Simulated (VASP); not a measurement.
# CsH (Cmcm) in VASP: single point with PBE

Aim: the single point of CsH with PBE.

Program: VASP 6.6.1. These are calculated values, not measurements. Logs are shortened: lines on timing, memory, paths and dates and some standing lists are left out, and cuts for length are marked.

### Step 1. The cell of the first run

Symmetry: Cmcm, No. 63, orthorhombic system. The conventional cell has a = 4.777 Å, b = 11.964 Å, c = 4.533 Å, α = 90.00°, β = 90.00°, γ = 90.00°. Within 4.4 Å of Cs (site symmetry m2m) lie 7 H at 3.36 to 3.54 Å and 6 Cs at 4.00 to 4.25 Å. H (site symmetry m2m) has 2 H at 2.98 Å and 7 Cs at 3.36 to 3.54 Å within 3.9 Å.

### Step 2. Single point, PBE

INCAR

```
ALGO = Normal ; EDIFF = 1E-6
ENCUT = 520 ; GGA = PE
ISIF = 2 ; ISMEAR = 0
LASPH = True ; LCHARG = True
LELF = True ; LREAL = False
LVHAR = True ; LWAVE = False
NBANDS = 18 ; NELM = 60
PREC = Accurate ; SIGMA = 0.1
```

KPOINTS

```
k-points
0
Gamma
  4 4 4
```

POSCAR

```
CsH
1.0
    2.3885708600     -5.9821153300      0.0000000000
    2.3885708600      5.9821153300      0.0000000000
    0.0000000000      0.0000000000      4.5327727400
Cs H
2 2
Direct
    0.1375622200      0.8624377800      0.2500000000
    0.8624377800      0.1375622200      0.7500000000
    0.4191987700      0.5808012300      0.2500000000
    0.5808012300      0.4191987700      0.7500000000
```

Potentials or basis: VASP PAW PBE potentials, release 64 (Cs_sv, H).

On the command line:

```bash
cat potpaw_PBE.64/Cs_sv/POTCAR potpaw_PBE.64/H/POTCAR > POTCAR
mpirun -np 1 vasp_std > vasp.out
```

OUTCAR:

```text
EDIFF = 1E-6
   ENCUT = 520
   GGA = PE
   ISIF = 2
   ISMEAR = 0
   LASPH = True
   LREAL = False
   NELM = 60
   PREC = Accurate

 ion  position               nearest neighbor table
   1  0.138  0.862  0.250-
   2  0.862  0.138  0.750-
   3  0.419  0.581  0.250-
   4  0.581  0.419  0.750-

  LATTYP: Found a base centered orthorhombic cell.
 ALAT       =     4.7771417200
 B/A-ratio  =     2.5044747176
 C/A-ratio  =     0.9488461942

  Lattice vectors:

 A1 = (   2.3885708600,  -5.9821153300,   0.0000000000)
 A2 = (   2.3885708600,   5.9821153300,   0.0000000000)
 A3 = (   0.0000000000,   0.0000000000,   4.5327727400)

Analysis of symmetry for initial positions (statically):
=====================================================================
 Subroutine PRICEL returns:
 Original cell was already a primitive cell.

 Routine SETGRP: Setting up the symmetry group for a
 base centered orthorhombic supercell.

 Subroutine GETGRP returns: Found  8 space group operations
 (whereof  4 operations were pure point group operations)
 out of a pool of  8 trial point group operations.

The static configuration has the point symmetry C_2h.
 The point group associated with its full space group is D_2h.

Analysis of symmetry for dynamics (positions and initial velocities):
=====================================================================
 Subroutine PRICEL returns:
 Original cell was already a primitive cell.

 Routine SETGRP: Setting up the symmetry group for a
 base centered orthorhombic supercell.

 Subroutine GETGRP returns: Found  8 space group operations
 (whereof  4 operations were pure point group operations)
 out of a pool of  8 trial point group operations.

The dynamic configuration has the point symmetry C_2h.
 The point group associated with its full space group is D_2h.

 Subroutine INISYM returns: Found  8 space group operations
 (whereof  4 operations are pure point group operations),
 and found     1 'primitive' translations

----------------------------------------------------------------------------------------

                                     Primitive cell

  volume of cell :     129.5349

  direct lattice vectors                    reciprocal lattice vectors
     2.388570860 -5.982115330  0.000000000     0.209330193 -0.083582474  0.000000000
     2.388570860  5.982115330  0.000000000     0.209330193  0.083582474  0.000000000
     0.000000000  0.000000000  4.532772740     0.000000000  0.000000000  0.220615517

  length of vectors
     6.441348816  6.441348816  4.532772740     0.225400000  0.225400000  0.220615517

  position of ions in fractional coordinates (direct lattice)
     0.137562220  0.862437780  0.250000000
     0.862437780  0.137562220  0.750000000
     0.419198770  0.580801230  0.250000000
     0.580801230  0.419198770  0.750000000

  ion indices of the primitive-cell ions
   primitive index   ion index
                 1           1
                 2           2
                 3           3
                 4           4

----------------------------------------------------------------------------------------

 KPOINTS: k-points

Automatic generation of k-mesh.
 Grid dimensions read from file:
 generate k-points for:    4    4    4

 Generating k-lattice:

  Cartesian coordinates                     Fractional coordinates (reciprocal lattice)
     0.052332548 -0.020895619  0.000000000     0.250000000  0.000000000  0.000000000
     0.052332548  0.020895619  0.000000000     0.000000000  0.250000000  0.000000000
     0.000000000  0.000000000  0.055153879     0.000000000  0.000000000  0.250000000

  Length of vectors
     0.056350000  0.056350000  0.055153879

  Shift w.r.t. Gamma in fractional coordinates (k-lattice)
     0.000000000  0.000000000  0.000000000

 Subroutine IBZKPT returns following result:
 ===========================================

 Found     21 irreducible k-points:

 Following reciprocal coordinates:
            Coordinates               Weight
  0.000000  0.000000  0.000000      1.000000
  0.250000  0.000000  0.000000      4.000000
  0.500000  0.000000  0.000000      2.000000
  0.250000  0.250000  0.000000      2.000000
  0.500000  0.250000  0.000000      4.000000
 -0.250000  0.250000  0.000000      2.000000
[... 13 lines left out ...]
 -0.250000  0.250000  0.500000      2.000000
  0.500000  0.500000  0.500000      1.000000
   k-points           NKPTS =     21   k-points in BZ     NKDIM =     21   number of bands    NBANDS=     18
   number of dos      NEDOS =    301   number of ions     NIONS =      4
   total plane-waves  NPLWV =  82944
   dimension x,y,z NGX =    48 NGY =   48 NGZ =   36
   dimension x,y,z NGXF=    96 NGYF=   96 NGZF=   72
   ions per type =               2   2
   NGX,Y,Z   is equivalent  to a cutoff of  12.39, 12.39, 13.20 a.u.
   NGXF,Y,Z  is equivalent  to a cutoff of  24.78, 24.78, 26.41 a.u.
 SYSTEM =  unknown system
   PREC   = accura    normal or accurate (medium, high low for compatibility)
   ISTART =      0    job   : 0-new  1-cont  2-samecut
   ICHARG =      2    charge: 1-file 2-atom 10-const
   ISPIN  =      1    spin polarized calculation?
   LNONCOLLINEAR =      F non collinear calculations
   LSORBIT =      F    spin-orbit coupling
   LASPH  =      T    aspherical Exc in radial PAW
   ENCUT  =  520.0 eV  38.22 Ry    6.18 a.u.  11.98 11.98  8.43*2*pi/ulx,y,z
   NELM   =     60;   NELMIN=  2; NELMDL= -5     # of ELM steps
   EDIFF  = 0.1E-05   stopping-criterion for ELM
   LREAL  =      F    real-space projection
[... 7 lines left out ...]
   TEBEG  =    0.0;   TEEND  =   0.0 temperature during run
   PSTRESS=    0.0 pullay stress
   NELECT =      20.0000    total number of electrons
   NUPDOWN=      -1.0000    fix difference up-down
   EMIN   =  10.00;   EMAX   =-10.00  energy-range for DOS
   EFERMI =   0.00;   METHOD = LEGACY
   ISMEAR =     0;   SIGMA  =   0.10  broadening in eV -4-tet -1-fermi 0-gaus
   EFERMI_NEDOS =   21; number of points for ismear=-14 and -15
   IALGO  =     38    algorithm
   IMIX   =      4    mixing-type and parameters
     AMIX     =   0.40;   BMIX     =  1.00
     AMIX_MAG =   1.60;   BMIX_MAG =  1.00
  volume/ion in A,a.u.               =      32.38       218.54
  Fermi-wavevector in a.u.,A,eV,Ry     =   0.878259  1.659669 10.494699  0.771339
  Thomas-Fermi vector in A             =   1.998321
   LORBIT       =      0    0 simple, 1 ext, 2 COOP (PROOUT), +10 PAW based schemes
   GGA     = PE    functional components
   LHFCALC =     F    Hartree Fock is set to
   AEXX    =    0.0000 exact exchange contribution
   IVDW    =     0    specifies the selected vdW correction
   LEPSILON=     F    determine dielectric tensor
   LRPA    =     F    only Hartree local field effects (RPA)
 non-spin polarized calculation
 Gauss-broadening in eV      SIGMA  =   0.10
  energy-cutoff  :      520.00
  volume of cell :      129.53
 maximum number of plane-waves:      3516
   NGX = 23   NGY = 23   NGZ = 17

 number of electron      20.0000001 magnetization

 Free energy of the ion-electron system (eV)
  ---------------------------------------------------
  ext. energy  EPLUGINS =         0.00000000
  ---------------------------------------------------
  free energy    TOTEN  =        -8.33136388 eV

  energy without entropy =       -8.33136388  energy(sigma->0) =       -8.33136388

 E-fermi :   1.2914     XC(G=0):  -7.3251

 val. band max:        0.7697188806   @ k =   0.2500   0.2500   0.0000
 cond. band min:       2.2617050575   @ k =   0.2500   0.2500   0.0000
 fundamental gap:      1.4919861769
 Fermi energy:         1.2914164420

 k-point     1 :       0.0000    0.0000    0.0000
  band No.  band energies     occupation
      1     -21.7278      2.00000
      2     -21.5368      2.00000
      3      -9.0234      2.00000
      4      -8.5609      2.00000
      5      -8.3655      2.00000
      6      -8.1713      2.00000
[... 10 lines left out ...]
     17       5.8371      0.00000
     18       6.7234      0.00000

 k-point     2 :       0.2500    0.0000    0.0000
  band No.  band energies     occupation
      1     -21.7014      2.00000
      2     -21.5519      2.00000
      3      -8.9738      2.00000
      4      -8.5559      2.00000
      5      -8.4997      2.00000
      6      -8.2833      2.00000
[... 10 lines left out ...]
     17       6.0148      0.00000
     18       6.4854      0.00000

 k-point     3 :       0.5000    0.0000    0.0000
  band No.  band energies     occupation
      1     -21.6663      2.00000
      2     -21.5756      2.00000
      3      -8.9344      2.00000
      4      -8.7498      2.00000
      5      -8.4151      2.00000
      6      -8.3139      2.00000
[... 10 lines left out ...]
     17       6.4047      0.00000
     18       6.9959      0.00000

 k-point     4 :       0.2500    0.2500    0.0000
  band No.  band energies     occupation
      1     -21.6663      2.00000
      2     -21.5756      2.00000
      3      -8.9794      2.00000
      4      -8.6216      2.00000
      5      -8.4375      2.00000
      6      -8.4151      2.00000
[... 312 lines left out ...]
      4      -9.0217      2.00000
      5      -8.3722      2.00000
      6      -8.3722      2.00000
[... 10 lines left out ...]
     17       6.9503      0.00000
     18       6.9503      0.00000

 k-point    20 :      -0.2500    0.2500    0.5000
  band No.  band energies     occupation
      1     -21.6088      2.00000
      2     -21.6088      2.00000
      3      -8.9875      2.00000
      4      -8.9875      2.00000
      5      -8.2331      2.00000
      6      -8.2331      2.00000
[... 10 lines left out ...]
     17       7.3857      0.00000
     18       7.4206      0.00000

 k-point    21 :       0.5000    0.5000    0.5000
  band No.  band energies     occupation
      1     -21.6084      2.00000
      2     -21.6084      2.00000
      3      -9.1179      2.00000
      4      -9.1179      2.00000
      5      -8.2276      2.00000
      6      -8.2276      2.00000
[... 10 lines left out ...]
     17       6.3833      0.00000
     18       6.3833      0.00000

------------------------ aborting loop because EDIFF is reached ----------------------------------------

  FORCE on cell =-STRESS in cart. coord.  units (eV):
  Direction    XX          YY          ZZ          XY          YZ          ZX
  --------------------------------------------------------------------------------------
  -------------------------------------------------------------------------------------
  Total       -3.0362211     -0.1116142      1.2295449      0.0000000     -0.0000000      0.0000000
  in kB      -37.5540801     -1.3805215     15.2078602      0.0000000     -0.0000000      0.0000000
  external PRESSURE =      -7.9089138 kB  Pullay stress =       0.0000000 kB

 VOLUME and BASIS-vectors are now :
 -----------------------------------------------------------------------------
  energy-cutoff  :      520.00
  volume of cell :      129.53
      direct lattice vectors                 reciprocal lattice vectors
     2.388570860 -5.982115330  0.000000000     0.209330193 -0.083582474  0.000000000
     2.388570860  5.982115330  0.000000000     0.209330193  0.083582474  0.000000000
     0.000000000  0.000000000  4.532772740     0.000000000  0.000000000  0.220615517

 POSITION                                       TOTAL-FORCE (eV/Angst)
 -----------------------------------------------------------------------------------
      2.38857      4.33629      1.13319         0.000000      0.325173      0.000000
      2.38857     -4.33629      3.39958         0.000000     -0.325173     -0.000000
      2.38857      0.96672      1.13319         0.000000      0.570342      0.000000
      2.38857     -0.96672      3.39958         0.000000     -0.570342      0.000000
 -----------------------------------------------------------------------------------
    total drift:                                0.000000      0.000000     -0.000000

  FREE ENERGIE OF THE ION-ELECTRON SYSTEM (eV)
  ---------------------------------------------------
  free  energy   TOTEN  =        -8.3313638831 eV

  energy  without entropy=       -8.3313638831  energy(sigma->0) =       -8.33136388
```

Wall time 44 s (1 thread of Intel Xeon 8259CL, shared host); peak memory 0.28 GiB.

Results:

| Item | Value |
| --- | --- |
| Free energy | -8.3314 eV |
| Pressure | -0.8 GPa |
| Largest force | 0.570 eV/Å |
| Band gap on the k mesh | 1.49 eV, direct |

Forces on the atoms (eV/Å):
```
Cs   0.000  0.325  0.000
Cs   0.000 -0.325  0.000
H    0.000  0.570  0.000
H    0.000 -0.570  0.000
```

Stress tensor (GPa, compression positive):
```
-3.76  0.00  0.00
 0.00 -0.14  0.00
 0.00  0.00  1.52
```

Caveat: spin-orbit coupling is left out, which moves the levels of the heavy elements. A k mesh can miss the band edges.
